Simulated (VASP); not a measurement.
# HfSi (Pm-3m) in VASP: settings compared, part 2 of 2

VASP 6.6.1. Earlier steps stand in the parts before.

## (5) Single point, r2SCAN

This run uses another cell than the first one, of 17.51 Å³/atom.

Contents of POSCAR:

```
HfSi
1.0
    3.2714395855      0.0000000000      0.0000000000
    0.0000000000      3.2714395855      0.0000000000
    0.0000000000      0.0000000000      3.2714395855
Hf Si
1 1
Direct
    0.0000000000      0.0000000000      0.0000000000
    0.5000000000      0.5000000000      0.5000000000
```

Contents of INCAR.step1:

```
SYSTEM = HfSi
ALGO = Normal
EDIFF = 1E-5
ENCUT = 550
GGA = PE
GGA_COMPAT = .FALSE.
ISMEAR = 1
LASPH = .TRUE.
LCHARG = .FALSE.
LREAL = .FALSE.
LWAVE = .TRUE.
NBANDS = 14
NELM = 120
PREC = Accurate
SIGMA = 0.15
```

Contents of INCAR.step2:

```
SYSTEM = HfSi
ALGO = Normal
EDIFF = 1E-6
ENCUT = 550
GGA_COMPAT = .FALSE.
ISIF = 2
ISMEAR = 1
ISTART = 1
LASPH = .TRUE.
LCHARG = .FALSE.
LMIXTAU = .TRUE.
LREAL = .FALSE.
LWAVE = .FALSE.
METAGGA = R2SCAN
NBANDS = 14
NELM = 120
PREC = Accurate
SIGMA = 0.15
```

Contents of KPOINTS:

```
k-points
0
G
  10 10 10
  0 0 0
```

Started as:

```
$ cat potpaw_PBE.64/Hf_pv/POTCAR potpaw_PBE.64/Si/POTCAR > POTCAR
$ cp INCAR.step1 INCAR
$ mpirun -np 1 vasp_std > vasp.out
$ cp INCAR.step2 INCAR
$ mpirun -np 1 vasp_std > vasp.out
```

It took 92 s on 1 thread of Intel Xeon 8481C, shared host; peak memory 0.18 GiB.

Results (log left out):

```
Free energy            : -54.3217 eV
Pressure               : -0.3 GPa
Band gap on the k mesh : zero (bands 7 and 8 overlap by 2.43 eV)
```

Levels at points of the mesh, in eV from the Fermi level:
| k point | band 4 | band 5 | band 6 | band 7 | band 8 | band 9 | band 10 | band 11 |
| --- | --- | --- | --- | --- | --- | --- | --- | --- |
| (0.00, 0.00, 0.00) | -11.89 | -2.01 | -2.01 | 1.96 | 1.96 | 1.96 | 3.98 | 3.98 |
| (0.50, 0.00, 0.00) | -8.62 | -7.02 | -0.60 | -0.47 | -0.47 | 4.64 | 5.34 | 5.85 |
| (0.50, 0.50, 0.00) | -8.25 | -3.42 | -3.42 | -2.27 | 1.54 | 1.54 | 4.21 | 5.39 |
| (0.50, 0.50, 0.50) | -4.94 | -4.94 | -4.94 | -4.59 | 3.33 | 3.33 | 3.33 | 6.45 |

Caveat: the PAW data sets were made with another functional, which shifts forces and pressure a little; spin-orbit coupling is left out, which moves the levels of the heavy elements.

## (6) Single point, r2SCAN (18.73 Å³/atom)

This run uses another cell than the first one, of 18.73 Å³/atom.

Contents of POSCAR:

```
HfSi
1.0
    3.3460582494      0.0000000000      0.0000000000
    0.0000000000      3.3460582494      0.0000000000
    0.0000000000      0.0000000000      3.3460582494
Hf Si
1 1
Direct
    0.0000000000      0.0000000000      0.0000000000
    0.5000000000      0.5000000000      0.5000000000
```

Contents of INCAR.step1:

```
SYSTEM = HfSi
  PREC = Accurate
  ENCUT = 550
  ISMEAR = 0
  SIGMA = 0.05
  LREAL = .False.
  LASPH = .True.
  NELM = 120
  NBANDS = 14
  GGA = PE
  ALGO = Normal
  EDIFF = 1E-5
  LWAVE = .True.
  LCHARG = .False.
  GGA_COMPAT = .False.
```

Contents of INCAR.step2:

```
SYSTEM = HfSi
  PREC = Accurate
  ENCUT = 550
  EDIFF = 1E-6
  ISMEAR = 0
  SIGMA = 0.05
  LREAL = .False.
  LASPH = .True.
  NELM = 120
  ALGO = Normal
  ISIF = 2
  LWAVE = .False.
  LCHARG = .False.
  METAGGA = R2SCAN
  LMIXTAU = .True.
  NBANDS = 14
  ISTART = 1
  GGA_COMPAT = .False.
```

Contents of KPOINTS:

```
regular mesh
0
Gamma
  10 10 10
  0 0 0
```

Potentials or basis: VASP PAW PBE potentials, release 64 (Hf_pv, Si).

Started as:

```
$ cat potpaw_PBE.64/Hf_pv/POTCAR potpaw_PBE.64/Si/POTCAR > POTCAR
$ cp INCAR.step1 INCAR
$ mpirun -np 1 vasp_std > vasp.out
$ cp INCAR.step2 INCAR
$ mpirun -np 1 vasp_std > vasp.out
```

OUTCAR:

```text
SYSTEM = HfSi
   PREC = Accurate
   ENCUT = 550
   EDIFF = 1E-6
   ISMEAR = 0
   LREAL = .False.
   LASPH = .True.
   NELM = 120
   ISIF = 2
   METAGGA = R2SCAN
   ISTART = 1

 ion  position               nearest neighbor table
   1  0.000  0.000  0.000-   2 2.90   2 2.90   2 2.90   2 2.90   2 2.90   2 2.90   2 2.90   2 2.90

   2  0.500  0.500  0.500-   1 2.90   1 2.90   1 2.90   1 2.90   1 2.90   1 2.90   1 2.90   1 2.90

  LATTYP: Found a simple cubic cell.
 ALAT       =     3.3460582494

  Lattice vectors:

 A1 = (   3.3460582494,   0.0000000000,   0.0000000000)
 A2 = (   0.0000000000,   3.3460582494,   0.0000000000)
 A3 = (   0.0000000000,   0.0000000000,   3.3460582494)

Analysis of symmetry for initial positions (statically):
=====================================================================
 Subroutine PRICEL returns:
 Original cell was already a primitive cell.

 Routine SETGRP: Setting up the symmetry group for a
 simple cubic supercell.

 Subroutine GETGRP returns: Found 48 space group operations
 (whereof 48 operations were pure point group operations)
 out of a pool of 48 trial point group operations.

The static configuration has the point symmetry O_h .

Analysis of symmetry for dynamics (positions and initial velocities):
=====================================================================
 Subroutine PRICEL returns:
 Original cell was already a primitive cell.

 Routine SETGRP: Setting up the symmetry group for a
 simple cubic supercell.

 Subroutine GETGRP returns: Found 48 space group operations
 (whereof 48 operations were pure point group operations)
 out of a pool of 48 trial point group operations.

The dynamic configuration has the point symmetry O_h .

 Subroutine INISYM returns: Found 48 space group operations
 (whereof 48 operations are pure point group operations),
 and found     1 'primitive' translations

----------------------------------------------------------------------------------------

                                     Primitive cell

  volume of cell :      37.4628

  direct lattice vectors                    reciprocal lattice vectors
     3.346058249  0.000000000  0.000000000     0.298859113  0.000000000  0.000000000
     0.000000000  3.346058249  0.000000000     0.000000000  0.298859113  0.000000000
     0.000000000  0.000000000  3.346058249     0.000000000  0.000000000  0.298859113

  length of vectors
     3.346058249  3.346058249  3.346058249     0.298859113  0.298859113  0.298859113

  position of ions in fractional coordinates (direct lattice)
     0.000000000  0.000000000  0.000000000
     0.500000000  0.500000000  0.500000000

  ion indices of the primitive-cell ions
   primitive index   ion index
                 1           1
                 2           2

----------------------------------------------------------------------------------------

 KPOINTS: regular mesh

Automatic generation of k-mesh.
 Grid dimensions read from file:
 generate k-points for:   10   10   10

 Generating k-lattice:

  Cartesian coordinates                     Fractional coordinates (reciprocal lattice)
     0.029885911  0.000000000  0.000000000     0.100000000  0.000000000  0.000000000
     0.000000000  0.029885911  0.000000000     0.000000000  0.100000000  0.000000000
[... 42 lines left out ...]
   total plane-waves  NPLWV =  21952
   dimension x,y,z NGX =    28 NGY =   28 NGZ =   28
   dimension x,y,z NGXF=    56 NGYF=   56 NGZF=   56
   ions per type =               1   1
   NGX,Y,Z   is equivalent  to a cutoff of  13.91, 13.91, 13.91 a.u.
   NGXF,Y,Z  is equivalent  to a cutoff of  27.82, 27.82, 27.82 a.u.
 SYSTEM =  HfSi
   PREC   = accura    normal or accurate (medium, high low for compatibility)
   ISTART =      1    job   : 0-new  1-cont  2-samecut
   ICHARG =      0    charge: 1-file 2-atom 10-const
   ISPIN  =      1    spin polarized calculation?
   LNONCOLLINEAR =      F non collinear calculations
   LSORBIT =      F    spin-orbit coupling
   LASPH  =      T    aspherical Exc in radial PAW
   ENCUT  =  550.0 eV  40.42 Ry    6.36 a.u.   6.40  6.40  6.40*2*pi/ulx,y,z
   NELM   =    120;   NELMIN=  2; NELMDL=  0     # of ELM steps
   EDIFF  = 0.1E-05   stopping-criterion for ELM
   LREAL  =      F    real-space projection
   EDIFFG = 0.1E-04   stopping-criterion for IOM
   NSW    =      0    number of steps for IOM
   IBRION =     -1    ionic relax: 0-MD 1-quasi-New 2-CG
   NFREE  =      0    steps in history (QN), initial steepest desc. (CG)
   ISIF   =      2    stress and relaxation
   ISYM   =      2    0-nonsym 1-usesym 2-fastsym
   POTIM  = 0.5000    time-step for ionic-motion
   TEBEG  =    0.0;   TEEND  =   0.0 temperature during run
   PSTRESS=    0.0 pullay stress
   NELECT =      14.0000    total number of electrons
   NUPDOWN=      -1.0000    fix difference up-down
   EMIN   =  10.00;   EMAX   =-10.00  energy-range for DOS
   EFERMI =   0.00;   METHOD = LEGACY
   ISMEAR =     0;   SIGMA  =   0.05  broadening in eV -4-tet -1-fermi 0-gaus
   EFERMI_NEDOS =   21; number of points for ismear=-14 and -15
   IALGO  =     38    algorithm
   IMIX   =      4    mixing-type and parameters
     AMIX     =   0.40;   BMIX     =  1.00
     AMIX_MAG =   1.60;   BMIX_MAG =  1.00
  volume/ion in A,a.u.               =      18.73       126.41
  Fermi-wavevector in a.u.,A,eV,Ry     =   1.179191  2.228347 18.918772  1.390490
  Thomas-Fermi vector in A             =   2.315506
   LORBIT       =      0    0 simple, 1 ext, 2 COOP (PROOUT), +10 PAW based schemes
   METAGGA = R2SCAN    functional components
   LHFCALC =     F    Hartree Fock is set to
   AEXX    =    0.0000 exact exchange contribution
   IVDW    =     0    specifies the selected vdW correction
   LEPSILON=     F    determine dielectric tensor
   LRPA    =     F    only Hartree local field effects (RPA)
 non-spin polarized calculation
 Gauss-broadening in eV      SIGMA  =   0.05
  energy-cutoff  :      550.00
  volume of cell :       37.46
 maximum number of plane-waves:      1112
 NGX is ok and might be reduce to    28
   NGX = 13   NGY = 13   NGZ = 13

 number of electron      13.9999998 magnetization

 Free energy of the ion-electron system (eV)
  ---------------------------------------------------
  ext. energy  EPLUGINS =         0.00000000
  ---------------------------------------------------
  free energy    TOTEN  =       -54.25355854 eV

  energy without entropy =      -54.24954537  energy(sigma->0) =      -54.25155196

 E-fermi :   6.6527     XC(G=0): -11.9895

 val. band max:        6.6358964543   @ k =   0.4000   0.2000   0.1000
 cond. band min:       6.6561236414   @ k =   0.5000   0.2000   0.0000
 fundamental gap:      0.0202271872
 Fermi energy:         6.6527178719

 k-point     1 :       0.0000    0.0000    0.0000
  band No.  band energies     occupation
      1     -25.1949      2.00000
      2     -25.1949      2.00000
      3     -25.1948      2.00000
      4      -4.8400      2.00000
      5       4.8600      2.00000
      6       4.8600      2.00000
      7       8.4154      0.00000
      8       8.4154      0.00000
      9       8.4154      0.00000
     10      10.3650      0.00000
     11      10.3650      0.00000
     12      10.3650      0.00000
     13      13.2669      0.00000
     14      16.9883      0.00000
[... 377 lines left out ...]
      1     -25.3768      2.00000
      2     -25.2036      2.00000
      3     -25.2008      2.00000
      4      -3.1850      2.00000
      5       2.4141      2.00000
      6       5.1504      2.00000
      7       6.3758      2.00000
      8       6.8341      0.00000
      9       9.4955      0.00000
     10      10.1955      0.00000
     11      12.4744      0.00000
     12      12.9007      0.00000
     13      14.3632      0.00000
     14      15.8967      0.00000

 [... further k-points ...]

------------------------ aborting loop because EDIFF is reached ----------------------------------------

  FORCE on cell =-STRESS in cart. coord.  units (eV):
  Direction    XX          YY          ZZ          XY          YZ          ZX
  --------------------------------------------------------------------------------------
  -------------------------------------------------------------------------------------
  Total       -1.9128628     -1.9128628     -1.9128628      0.0000000      0.0000000     -0.0000000
  in kB      -81.8076499    -81.8076499    -81.8076499      0.0000000      0.0000000     -0.0000000
  external PRESSURE =     -81.8076499 kB  Pullay stress =       0.0000000 kB

 VOLUME and BASIS-vectors are now :
 -----------------------------------------------------------------------------
  energy-cutoff  :      550.00
  volume of cell :       37.46
      direct lattice vectors                 reciprocal lattice vectors
     3.346058249  0.000000000  0.000000000     0.298859113  0.000000000  0.000000000
     0.000000000  3.346058249  0.000000000     0.000000000  0.298859113  0.000000000
     0.000000000  0.000000000  3.346058249     0.000000000  0.000000000  0.298859113

 POSITION                                       TOTAL-FORCE (eV/Angst)
 -----------------------------------------------------------------------------------
      0.00000      0.00000      0.00000         0.000000      0.000000      0.000000
      1.67303      1.67303      1.67303         0.000000      0.000000      0.000000
 -----------------------------------------------------------------------------------
    total drift:                               -0.000000      0.000000     -0.000000

  FREE ENERGIE OF THE ION-ELECTRON SYSTEM (eV)
  ---------------------------------------------------
  free  energy   TOTEN  =       -54.2535585432 eV

  energy  without entropy=      -54.2495453741  energy(sigma->0) =      -54.25155196
```

Run time: 91 s. Hardware: 1 thread of Intel Xeon 8481C, shared host; peak memory 0.18 GiB.

What came out:

```
Free energy            : -54.2536 eV
Pressure               : -8.2 GPa
Band gap on the k mesh : zero (bands 7 and 8 overlap by 2.20 eV)
```

Caveat: the cell stands under tension; the PAW data sets were made with another functional, which shifts forces and pressure a little; spin-orbit coupling is left out, which moves the levels of the heavy elements.

## (7) Single point, r2SCAN (17.51 Å³/atom)

This run uses another cell than the first one, of 17.51 Å³/atom.

Contents of POSCAR:

```
HfSi
1.0
    3.2714395855      0.0000000000      0.0000000000
    0.0000000000      3.2714395855      0.0000000000
    0.0000000000      0.0000000000      3.2714395855
Hf Si
1 1
Direct
    0.0000000000      0.0000000000      0.0000000000
    0.5000000000      0.5000000000      0.5000000000
```

Contents of INCAR.step1:

```
ALGO     = Normal         # electronic algorithm
EDIFF    = 1E-5           # SCF threshold, eV
ENCUT    = 550            # plane-wave cutoff, eV
GGA      = PE             # functional
GGA_COMPAT= F            
ISMEAR   = 0              # smearing method
LASPH    = T              # aspherical terms in the spheres
LCHARG   = F              # write CHGCAR
LREAL    = F              # projectors in reciprocal space
LWAVE    = T              # write WAVECAR
NBANDS   = 14             # bands
NELM     = 120            # most SCF steps
PREC     = Accurate       # precision mode
SIGMA    = 0.05           # smearing width, eV
```

Contents of INCAR.step2:

```
ALGO     = Normal         # electronic algorithm
EDIFF    = 1E-6           # SCF threshold, eV
ENCUT    = 550            # plane-wave cutoff, eV
GGA_COMPAT= F            
ISIF     = 2              # what is computed and relaxed
ISMEAR   = 0              # smearing method
ISTART   = 1            
LASPH    = T              # aspherical terms in the spheres
LCHARG   = T              # write CHGCAR
LELF     = T              # ELF
LMIXTAU  = T            
LREAL    = F              # projectors in reciprocal space
LVHAR    = T            
LWAVE    = F              # write WAVECAR
METAGGA  = R2SCAN         # meta-GGA
NBANDS   = 14             # bands
NELM     = 120            # most SCF steps
PREC     = Accurate       # precision mode
SIGMA    = 0.05           # smearing width, eV
```

Contents of KPOINTS:

```
k-points
0
Gamma
  10 10 10
```

Started as:

```
$ cat potpaw_PBE.64/Hf_pv/POTCAR potpaw_PBE.64/Si/POTCAR > POTCAR
$ cp INCAR.step1 INCAR
$ mpirun -np 1 vasp_std > vasp.out
$ cp INCAR.step2 INCAR
$ mpirun -np 1 vasp_std > vasp.out
```

Run time: 1.9 min. Hardware: 1 thread of Intel Xeon 8481C, shared host; peak memory 0.18 GiB.

It converged, with:

```yaml
Free_energy: -54.3218 eV
Pressure: -0.3 GPa
Band_gap_on_the_k_mesh: zero (bands 7 and 8 overlap by 2.43 eV)
```

Levels at points of the mesh, in eV from the Fermi level:
| k point | band 3 | band 4 | band 5 | band 6 | band 7 | band 8 | band 9 | band 10 | band 11 | band 12 |
| --- | --- | --- | --- | --- | --- | --- | --- | --- | --- | --- |
| (0.00, 0.00, 0.00) | -31.57 | -11.89 | -2.01 | -2.01 | 1.96 | 1.96 | 1.96 | 3.98 | 3.98 | 3.98 |
| (0.50, 0.00, 0.00) | -31.54 | -8.63 | -7.02 | -0.60 | -0.47 | -0.47 | 4.64 | 5.34 | 5.85 | 8.59 |
| (0.50, 0.50, 0.00) | -31.51 | -8.25 | -3.42 | -3.42 | -2.27 | 1.54 | 1.54 | 4.21 | 5.39 | 6.26 |
| (0.50, 0.50, 0.50) | -31.84 | -4.94 | -4.94 | -4.94 | -4.59 | 3.33 | 3.33 | 3.33 | 6.45 | 6.45 |

Caveat: the PAW data sets were made with another functional, which shifts forces and pressure a little; spin-orbit coupling is left out, which moves the levels of the heavy elements.

## (8) Overview

| level | cell | k mesh | cutoff (eV) | smearing | gap on the mesh (eV) | pressure (GPa) |
| --- | --- | --- | --- | --- | --- | --- |
| PBE | a = 3.285 Å, 2 atoms | 6 × 6 × 6 | 500 | gaussian 0.05 eV | none | -0.5 |
| r2SCAN | a = 3.273 Å, 2 atoms | 10 × 10 × 10 | 550 | gaussian 0.05 eV | none | -0.6 |
| r2SCAN | a = 3.249 Å, 2 atoms | 10 × 10 × 10 | 550 | gaussian 0.05 eV | none | 2.5 |
| r2SCAN | a = 3.271 Å, 2 atoms | 10 × 10 × 10 | 550 | methfessel-paxton 0.15 eV | none | -0.3 |
| r2SCAN | a = 3.346 Å, 2 atoms | 10 × 10 × 10 | 550 | gaussian 0.05 eV | none | -8.2 |
| r2SCAN | a = 3.271 Å, 2 atoms | 10 × 10 × 10 | 550 | gaussian 0.05 eV | none | -0.3 |

Alike in all rows: task single point; potentials or basis VASP PAW PBE potentials, release 64 (Hf_pv, Si); no spin polarisation.

Caveats: spin-orbit coupling is left out, which moves the levels of the heavy elements; the PAW data sets were made with another functional, which shifts forces and pressure a little (at least some runs); the cell stands under tension (at least some runs).

Total energies depend on the potentials used, so only differences within one code and one set of settings carry meaning.

The gap in the log of VASP goes by the Fermi energy; the results here count the filled bands.